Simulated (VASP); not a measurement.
Runs of VASP 6.6.1 on Rh. The structure is that of space group Fm-3m (No. 225), or close to it. The cells are those of the table. 

```tsv
task	cell	cutoff (eV)	smearing	gap on the mesh (eV)	pressure (GPa)	relaxed volume (Å³/atom)
relaxation of cell and atoms	relaxed from a = 2.691 Å, angles 60.0°, 1 atom	600	gaussian 0.1 eV	none	0.0	(a)
single point	a = 2.708 Å, angles 60.0°, 1 atom	520	gaussian 0.1 eV	none	0.0	-
single point	a = 2.712 Å, angles 60.0°, 1 atom	520	fermi-dirac 0.15 eV	none	0.0	-
relaxation of cell and atoms	relaxed from a = 2.708 Å, angles 60.0°, 1 atom	600	fermi-dirac 0.15 eV	none	0.0	14.10
```

Alike in all rows: level PBE; potentials or basis VASP PAW PBE potentials, release 64 (Rh_pv); no spin polarisation; k mesh 18 × 18 × 18.

Q: Fill in the values left out.

A: (a) 14.04.

A k mesh can miss the band edges, and the runs leave out spin-orbit coupling on Rh.

A gap of «none» marks levels without a gap at the run's occupations.

Wall time of the runs: PBE single point (2 runs), 11 to 13 s each; PBE cell relaxation (2 runs), 42 to 46 s each. They ran on one MPI rank of Intel Xeon 6975P-C (Granite Rapids). Launch command: `mpirun -np 1 vasp_std > vasp.out`. Each time covers all that its run computed. The hosts were shared with other jobs.
